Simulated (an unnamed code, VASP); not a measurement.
**Ti2B5N in VASP and in the unnamed code**

```
Ti B N
1.0
     2.94550    0.00000    0.00000
     0.00000    2.94550    0.00000
     0.00000    0.00000    7.73301
Ti B N
2 5 1
Direct
  0.00000 0.00000 0.00000
  0.50000 0.50000 0.50000
  0.00000 0.50000 0.22339
  0.50000 0.00000 0.77661
  0.50000 0.00000 0.22339
  0.00000 0.50000 0.77661
  0.50000 0.50000 0.00000
  0.00000 0.00000 0.50000
```

Change from the starting cell: species swapped into the Al5CuMo2 type (P4/mmm, No. 123).

Alike in both runs: functional PBE; k mesh 6 × 6 × 4; occupations gaussian, width 0.1 eV; collinear spin.

The unnamed code relaxed the structure, and its values are those at the end. VASP's run is a single point on that final structure, the one shown.

|  | VASP | unnamed code |
| --- | --- | --- |
| version | VASP 6.6.1 | unnamed code |
| potentials or method | VASP PAW PBE potentials, release 64 (Ti_sv, B, N) | scalar-relativistic, plane waves, PAW |
| plane-wave cutoff (eV) | 600 | 420 |
| valence electrons in the cell | 44 | 44 |

|  | VASP | unnamed code | unnamed code less VASP |
| --- | --- | --- | --- |
| gap on the k mesh at the Fermi level (eV) | none | none | - |
| pressure (GPa) | 0.0 | 0.0 | +0.04 |
| net moment per atom (μB) | 0.00 | 0.00 | 0.000 |

A gap of «none» marks a metal or a gap that the smearing closes. The unnamed code's warnings: seeded moment not kept.

Cost of the runs:

- unnamed code: 63 s of wall time on 1 thread of an Intel Xeon Platinum 8488C (Sapphire Rapids), started by `dft run input.yaml --threads 1 --pin off --max-ram 2560MiB --backend cpu --events-out ev --progress --plain --runs-dir out`.

Each run was timed once on a shared host, so it is rough. The unnamed code's time covers its whole relaxation, of 9 steps. The unnamed code was a development build. These times show the scale of the cost.
